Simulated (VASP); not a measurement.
# Re in VASP: single point with PBE

Aim: the single point of Re with PBE.

Everything below comes from runs of VASP 6.6.1. Logs are shortened: lines on timing, memory, paths and dates and some standing lists are left out, and cuts for length are marked.

## (1) The cell of the first run

The cell holds a sheet with vacuum, 2 atoms: a = 2.744 Å, b = 2.744 Å, c = 27.206 Å, α = 90.00°, β = 90.00°, γ = 120.00°.

The cell was generated, and may not be a known phase.

## (2) Single point, PBE, collinear spin

Input file INCAR:

```
SYSTEM = Re
PREC = Accurate ; ENCUT = 520
EDIFF = 1E-6 ; ISMEAR = 0
SIGMA = 0.1 ; LREAL = .False.
LASPH = .True. ; NELM = 200
ALGO = Normal ; ISIF = 2
LWAVE = .False. ; LCHARG = .False.
ISPIN = 2 ; MAGMOM = 1 1
LORBIT = 11 ; LMAXMIX = 4
LDIPOL = .True. ; IDIPOL = 3
DIPOL = 0.5 0.5 0.294 ; GGA = PE
NBANDS = 18 ; GGA_COMPAT = .False.
NELMDL = -8
```

Input file KPOINTS:

```
regular mesh
0
Gamma
  6 6 1
  0 0 0
```

Input file POSCAR:

```
Re
1.0
    2.7441864160      0.0000000000      0.0000000000
   -1.3720932080      2.3765351490      0.0000000000
    0.0000000000      0.0000000000     27.2062572800
Re
2
Direct
    0.0000000000      0.0000000000      0.3356800377
    0.0000000000      0.0000000000      0.2524199657
```

Potentials or basis: VASP PAW PBE potentials, release 64 (Re).

The run is started by

```sh
> cat potpaw_PBE.64/Re/POTCAR > POTCAR
> mpirun -np 1 vasp_std > vasp.out
```

OUTCAR:

```text
SYSTEM = Re
   PREC = Accurate
   ENCUT = 520
   EDIFF = 1E-6
   ISMEAR = 0
   LREAL = .False.
   LASPH = .True.
   NELM = 200
   ISIF = 2
   ISPIN = 2
   LORBIT = 11
   GGA = PE
   NELMDL = -8

 ion  position               nearest neighbor table
   1  0.000  0.000  0.336-   2 2.27
   2  0.000  0.000  0.252-   1 2.27

  LATTYP: Found a hexagonal cell.
 ALAT       =     2.7441864160
 C/A-ratio  =     9.9141432672

  Lattice vectors:

 A1 = (   2.7441864160,   0.0000000000,   0.0000000000)
 A2 = (  -1.3720932080,   2.3765351490,   0.0000000000)
 A3 = (   0.0000000000,   0.0000000000,  27.2062572800)

Analysis of symmetry for initial positions (statically):
=====================================================================
 Subroutine PRICEL returns:
 Original cell was already a primitive cell.

 Routine SETGRP: Setting up the symmetry group for a
 hexagonal supercell.

 Subroutine GETGRP returns: Found 24 space group operations
 (whereof 12 operations were pure point group operations)
 out of a pool of 24 trial point group operations.

The static configuration has the point symmetry C_6v.
 The point group associated with its full space group is D_6h.

Analysis of symmetry for dynamics (positions and initial velocities):
=====================================================================
 Subroutine PRICEL returns:
 Original cell was already a primitive cell.

 Routine SETGRP: Setting up the symmetry group for a
 hexagonal supercell.

 Subroutine GETGRP returns: Found 24 space group operations
 (whereof 12 operations were pure point group operations)
 out of a pool of 24 trial point group operations.

The dynamic configuration has the point symmetry C_6v.
 The point group associated with its full space group is D_6h.

Analysis of structural, dynamic, and magnetic symmetry:
=====================================================================
 Subroutine PRICEL returns:
 Original cell was already a primitive cell.

 Routine SETGRP: Setting up the symmetry group for a
 hexagonal supercell.

 Subroutine GETGRP returns: Found 24 space group operations
 (whereof 12 operations were pure point group operations)
 out of a pool of 24 trial point group operations.

The overall configuration has the point symmetry C_6v.
 The point group associated with its full space group is D_6h.

 Subroutine INISYM returns: Found 24 space group operations
 (whereof 12 operations are pure point group operations),
 and found     1 'primitive' translations

----------------------------------------------------------------------------------------

                                     Primitive cell

  volume of cell :     177.4298

  direct lattice vectors                    reciprocal lattice vectors
     2.744186416  0.000000000  0.000000000     0.364406731  0.210390324  0.000000000
    -1.372093208  2.376535149  0.000000000     0.000000000  0.420780648  0.000000000
     0.000000000  0.000000000 27.206257280     0.000000000  0.000000000  0.036756250

  length of vectors
     2.744186416  2.744186416 27.206257280     0.420780648  0.420780648  0.036756250

  position of ions in fractional coordinates (direct lattice)
     0.000000000  0.000000000  0.335680038
     0.000000000  0.000000000  0.252419966

  ion indices of the primitive-cell ions
   primitive index   ion index
                 1           1
                 2           2

----------------------------------------------------------------------------------------

 KPOINTS: regular mesh

Automatic generation of k-mesh.
 Grid dimensions read from file:
 generate k-points for:    6    6    1

 Generating k-lattice:

  Cartesian coordinates                     Fractional coordinates (reciprocal lattice)
     0.060734455  0.035065054  0.000000000     0.166666667  0.000000000  0.000000000
     0.000000000  0.070130108  0.000000000     0.000000000  0.166666667  0.000000000
     0.000000000  0.000000000  0.036756250     0.000000000  0.000000000  1.000000000

  Length of vectors
     0.070130108  0.070130108  0.036756250

  Shift w.r.t. Gamma in fractional coordinates (k-lattice)
     0.000000000  0.000000000  0.000000000

 Subroutine IBZKPT returns following result:
 ===========================================

 Found      7 irreducible k-points:

 Following reciprocal coordinates:
            Coordinates               Weight
  0.000000  0.000000  0.000000      1.000000
  0.166667 -0.000000  0.000000      6.000000
  0.333333 -0.000000  0.000000      6.000000
  0.500000 -0.000000  0.000000      3.000000
  0.166667  0.166667  0.000000      6.000000
  0.333333  0.166667  0.000000     12.000000
  0.333333  0.333333  0.000000      2.000000
   k-points           NKPTS =      7   k-points in BZ     NKDIM =      7   number of bands    NBANDS=     18
   number of dos      NEDOS =    301   number of ions     NIONS =      2
   total plane-waves  NPLWV =  84000
   dimension x,y,z NGX =    20 NGY =   20 NGZ =  210
   dimension x,y,z NGXF=    40 NGYF=   40 NGZF=  420
   ions per type =               2
   NGX,Y,Z   is equivalent  to a cutoff of  12.12, 12.12, 12.83 a.u.
   NGXF,Y,Z  is equivalent  to a cutoff of  24.23, 24.23, 25.66 a.u.
 SYSTEM =  Re
   PREC   = accura    normal or accurate (medium, high low for compatibility)
   ISTART =      0    job   : 0-new  1-cont  2-samecut
   ICHARG =      2    charge: 1-file 2-atom 10-const
   ISPIN  =      2    spin polarized calculation?
   LNONCOLLINEAR =      F non collinear calculations
   LSORBIT =      F    spin-orbit coupling
   LASPH  =      T    aspherical Exc in radial PAW
   ENCUT  =  520.0 eV  38.22 Ry    6.18 a.u.   5.10  5.10 50.59*2*pi/ulx,y,z
   NELM   =    200;   NELMIN=  2; NELMDL= -8     # of ELM steps
   EDIFF  = 0.1E-05   stopping-criterion for ELM
   LREAL  =      F    real-space projection
   EDIFFG = 0.1E-04   stopping-criterion for IOM
   NSW    =      0    number of steps for IOM
   IBRION =     -1    ionic relax: 0-MD 1-quasi-New 2-CG
   NFREE  =      0    steps in history (QN), initial steepest desc. (CG)
   ISIF   =      2    stress and relaxation
   ISYM   =      2    0-nonsym 1-usesym 2-fastsym
   POTIM  = 0.5000    time-step for ionic-motion
   TEBEG  =    0.0;   TEEND  =   0.0 temperature during run
   PSTRESS=    0.0 pullay stress
   NELECT =      14.0000    total number of electrons
   NUPDOWN=      -1.0000    fix difference up-down
   EMIN   =  10.00;   EMAX   =-10.00  energy-range for DOS
   EFERMI =   0.00;   METHOD = LEGACY
   ISMEAR =     0;   SIGMA  =   0.10  broadening in eV -4-tet -1-fermi 0-gaus
   EFERMI_NEDOS =   21; number of points for ismear=-14 and -15
   IALGO  =     38    algorithm
   IMIX   =      4    mixing-type and parameters
     AMIX     =   0.40;   BMIX     =  1.00
     AMIX_MAG =   1.60;   BMIX_MAG =  1.00
  volume/ion in A,a.u.               =      88.71       598.68
  Fermi-wavevector in a.u.,A,eV,Ry     =   0.702169  1.326908  6.708244  0.493042
  Thomas-Fermi vector in A             =   1.786796
   LORBIT       =     11    0 simple, 1 ext, 2 COOP (PROOUT), +10 PAW based schemes
   GGA     = PE    functional components
   LHFCALC =     F    Hartree Fock is set to
   AEXX    =    0.0000 exact exchange contribution
   IVDW    =     0    specifies the selected vdW correction
   LEPSILON=     F    determine dielectric tensor
   LRPA    =     F    only Hartree local field effects (RPA)
 spin polarized calculation
 Gauss-broadening in eV      SIGMA  =   0.10
  energy-cutoff  :      520.00
  volume of cell :      177.43
 maximum number of plane-waves:      4798
   NGX = 11   NGY = 11   NGZ =101

 number of electron      14.0000001 magnetization       0.0004853

 dipolmoment           0.000000      0.000000     -0.000000 electrons x Angstroem

 number of electron      14.0000001 magnetization      -0.0001759

 dipolmoment           0.000000      0.000000      0.000002 electrons x Angstroem

 Free energy of the ion-electron system (eV)
  ---------------------------------------------------
  ext. energy  EPLUGINS =         0.00000000
  ---------------------------------------------------
  free energy    TOTEN  =       -22.31524853 eV

  energy without entropy =      -22.30555984  energy(sigma->0) =      -22.31040419

 E-fermi :  -2.6389     XC(G=0):  -3.0458

 val. band max:       -2.9022680120   @ k =   0.0000   0.0000   0.0000
 cond. band min:      -2.6042284431   @ k =   0.1667  -0.0000   0.0000
 fundamental gap:      0.2980395689
 Fermi energy:        -2.6388805513

 spin component 1

 k-point     1 :       0.0000    0.0000    0.0000
  band No.  band energies     occupation
      1     -10.8821      1.00000
      2      -8.5572      1.00000
      3      -6.5529      1.00000
      4      -3.9799      1.00000
      5      -3.9799      1.00000
      6      -3.0891      1.00000
[... 10 lines left out ...]
     17       2.8422      0.00000
     18       3.5338      0.00000
[... 108 lines left out ...]
      1      -6.8242      1.00000
      2      -6.8242      1.00000
      3      -5.1812      1.00000
      4      -4.4922      1.00000
      5      -4.4922      1.00000
      6      -3.8885      1.00000
[... 10 lines left out ...]
     17       8.6291      0.00000
     18      10.2001      0.00000
 Fermi energy:        -2.6388805513

 spin component 2

 k-point     1 :       0.0000    0.0000    0.0000
  band No.  band energies     occupation
      1     -10.8822      1.00000
      2      -8.5572      1.00000
      3      -6.5530      1.00000
      4      -3.9799      1.00000
      5      -3.9799      1.00000
      6      -3.0891      1.00000
[... 10 lines left out ...]
     17       2.9014      0.00000
     18       3.5539      0.00000
[... 109 lines left out ...]
      2      -6.8242      1.00000
      3      -5.1813      1.00000
      4      -4.4922      1.00000
      5      -4.4922      1.00000
      6      -3.8885      1.00000
[... 10 lines left out ...]
     17       8.6289      0.00000
     18      10.2006      0.00000

------------------------ aborting loop because EDIFF is reached ----------------------------------------

 vacuum level on the upper side and lower side of the slab       (xc-potential included)        -0.000        -0.002

  FORCE on cell =-STRESS in cart. coord.  units (eV):
  Direction    XX          YY          ZZ          XY          YZ          ZX
  --------------------------------------------------------------------------------------
  -------------------------------------------------------------------------------------
  Total       -0.0962511     -0.0962511     -1.1006523      0.0000000      0.0000000     -0.0000000
  in kB       -0.8691395     -0.8691395     -9.9388031      0.0000000      0.0000000     -0.0000000
  external PRESSURE =      -3.8923607 kB  Pullay stress =       0.0000000 kB

 VOLUME and BASIS-vectors are now :
 -----------------------------------------------------------------------------
  energy-cutoff  :      520.00
  volume of cell :      177.43
      direct lattice vectors                 reciprocal lattice vectors
     2.744186416  0.000000000  0.000000000     0.364406731  0.210390324  0.000000000
    -1.372093208  2.376535149  0.000000000     0.000000000  0.420780648  0.000000000
     0.000000000  0.000000000 27.206257280     0.000000000  0.000000000  0.036756250

 POSITION                                       TOTAL-FORCE (eV/Angst)
 -----------------------------------------------------------------------------------
      0.00000      0.00000      9.13260        -0.000000     -0.000000     -0.477165
      0.00000      0.00000      6.86740         0.000000      0.000000      0.477165
 -----------------------------------------------------------------------------------
    total drift:                                0.000000      0.000000      0.000027

  FREE ENERGIE OF THE ION-ELECTRON SYSTEM (eV)
  ---------------------------------------------------
  free  energy   TOTEN  =       -22.3152485295 eV

  energy  without entropy=      -22.3055598432  energy(sigma->0) =      -22.31040419

 vacuum level on the upper side and lower side of the slab         2.153         2.152

 total charge

# of ion       s       p       d       tot
------------------------------------------
    1        0.670   0.503   4.906   6.079
    2        0.670   0.503   4.906   6.079
--------------------------------------------------
tot          1.341   1.005   9.813  12.158

 magnetization (x)

# of ion       s       p       d       tot
------------------------------------------
    1        0.000  -0.000  -0.000  -0.000
    2        0.000  -0.000  -0.000  -0.000
--------------------------------------------------
tot          0.000  -0.000  -0.000  -0.000
```

It took 2.7 min on 1 thread of Intel Xeon 8481C, shared host; peak memory 0.34 GiB.

What came out:

```yaml
Free_energy: -22.3152 eV
Largest_force: 0.477 eV/Å
Band_gap_on_the_k_mesh: zero (filled and empty bands overlap)
Net_moment: 0.00 μB per cell
Valence_electrons_inside_the_program's_atomic_spheres: Re 6.08
```

Forces in eV/Å, atoms in the order of the input:
```
Re   0.000  0.000 -0.477
Re   0.000  0.000  0.477
```

Caveat: the k points lie up to 0.44 Å⁻¹ apart, too coarse for converged energies and pressures of a metal; spin-orbit coupling is left out, which moves the levels of the heavy elements.

The gap in the log of VASP goes by the Fermi energy; the results here count the filled bands.